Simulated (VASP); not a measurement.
Input of a VASP 6.6.1 run:

Contents of INCAR:

```
PREC = Accurate
ENCUT = 600
EDIFF = 1E-6
ISMEAR = -5
SIGMA = 0.1
LREAL = False
LASPH = True
NELM = 120
ALGO = Normal
ISIF = 2
LWAVE = False
LCHARG = True
GGA = PE
LELF = True
LVHAR = True
NBANDS = 10
GGA_COMPAT = False
```

File KPOINTS:

```
regular mesh
0
Gamma
  13 13 13
```

Contents of POSCAR:

```
Fe
1.0
   -1.4302400000      1.4302400000      1.4302400000
    1.4302400000     -1.4302400000      1.4302400000
    1.4302400000      1.4302400000     -1.4302400000
Fe
1
Direct
    0.0000000000      0.0000000000      0.0000000000
```

Potentials or basis: VASP PAW PBE potentials, release 64 (Fe).

Launch:

```bash
$ cat potpaw_PBE.64/Fe/POTCAR > POTCAR
$ mpirun -np 1 vasp_std > vasp.out
```

(1) What does it give for the band gap on the k mesh?

(2) Estimate the pressure.

## Answers

(1) zero (bands 4 and 5 overlap by 1.68 eV).

(2) -23.1 GPa.

Caveat: the cell stands under tension; the run has no spin polarisation; tetrahedron occupations give inexact forces and stress in metals.

Time and hardware: the PBE single point behind this took 14 s on one MPI rank of Intel Xeon 8481C. The host was shared with other jobs.
